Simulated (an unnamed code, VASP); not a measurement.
Nb2SnSe in VASP and in the unnamed code

```xyz
4
Lattice="3.4020 0.0000 0.0000 -1.7010 2.9462 0.0000 0.0000 0.0000 7.7230" Properties=species:S:1:pos:R:3 pbc="T T T"
Nb    0.0000    1.9642    5.6144
Nb    0.0000    1.9642    2.1086
Sn    1.7010    0.9821    0.0000
Se    0.0000    0.0000    3.8615
```

Change from the starting cell: species swapped into the BiSbPd2 type (P-6m2, No. 187).

Alike in both runs: functional PBE; k mesh 4 × 4 × 3; occupations gaussian, width 0.15 eV; no spin polarisation.

The unnamed code relaxed the structure, and its values are those at the end. VASP's run is a single point on that final structure, the one shown.

|  | VASP | unnamed code |
| --- | --- | --- |
| version | VASP 6.6.1 | unnamed code |
| potentials or method | VASP PAW PBE potentials, release 64 (Nb_sv, Sn_d, Se) | scalar-relativistic, plane waves, PAW |
| plane-wave cutoff (eV) | 500 | 420 |
| valence electrons in the cell | 46 | 56 |

VASP gave:

| Item | Value |
| --- | --- |
| gap on the k mesh at the Fermi level (eV) | none |
| pressure (GPa) | -0.2 |
| rms of the force components (eV/Å) | 0.018 |

Problem. Estimate the unnamed code's values.

Solution. gap on the k mesh at the Fermi level (eV): none; pressure (GPa): 0.0; rms of the force components (eV/Å): 0.020.

A gap of «none» marks a metal or a gap that the smearing closes. VASP's potentials hold 46 valence electrons a cell and the unnamed code's 56, so a difference there can come from the potentials and not from the codes.

The k mesh is coarse, so the values compare programs but aren't converged.

Time and hardware:

|  | VASP | unnamed code |
| --- | --- | --- |
| wall time | not given | 83 s |
| run on | 1 core | 1 thread |
| processor | Intel Xeon 8259CL | Intel Xeon at 2.5 GHz (Skylake/Cascade Lake) |
| launch command | `mpirun -np 1 vasp_std > vasp.out` | `dft run input.yaml --threads 1 --pin off --max-ram 2560MiB --backend cpu --events-out ev --progress --plain --runs-dir out` |

Each run was timed once on a host shared with other jobs, which can slow it. The unnamed code's time covers its whole relaxation, of 16 steps. The unnamed code was a development build.
